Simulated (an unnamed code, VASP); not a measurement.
**Cd in VASP and in the unnamed code**

```
Cd
1.0
     3.01807    0.00000    0.00000
    -1.50904    2.61373    0.00000
     0.00000    0.00000    5.69157
Cd
2
Direct
  0.33333 0.66667 0.25000
  0.66667 0.33333 0.75000
```

Change from the starting cell: volume scaled by 1.04.

Alike in both runs: task single point; functional PBEsol; k mesh 14 × 14 × 7; occupations fermi-dirac, width 0.05 eV; no spin polarisation.

```csv
,VASP,unnamed code
version,VASP 6.6.1,unnamed code
potentials or method,"VASP PAW PBE potentials, release 64 (Cd), cutoff 520 eV","all-electron LAPW, scalar-relativistic"
```

```csv
,VASP,unnamed code,unnamed code less VASP
pressure (GPa),-3.0,-3.3,-0.29
"traceless stress, the component that is largest in VASP (GPa)",0.28,0.41,+0.130
```

VASP's potentials were made for PBE, not for PBEsol. The unnamed code ran all-electron here, and VASP with PAW potentials.

Time and hardware:

- unnamed code: 13 s of wall time on 1 thread of an Intel Xeon 6975P-C (Granite Rapids), started by `dft run input.yaml --threads 1 --pin off --max-ram 3072MiB --backend cpu --events-out ev --progress --plain --runs-dir out`.

Each time is that of a single run on a shared host, so it is rough. A time includes anything else that the run computed. The unnamed code was a development build. These times show the scale of the cost.
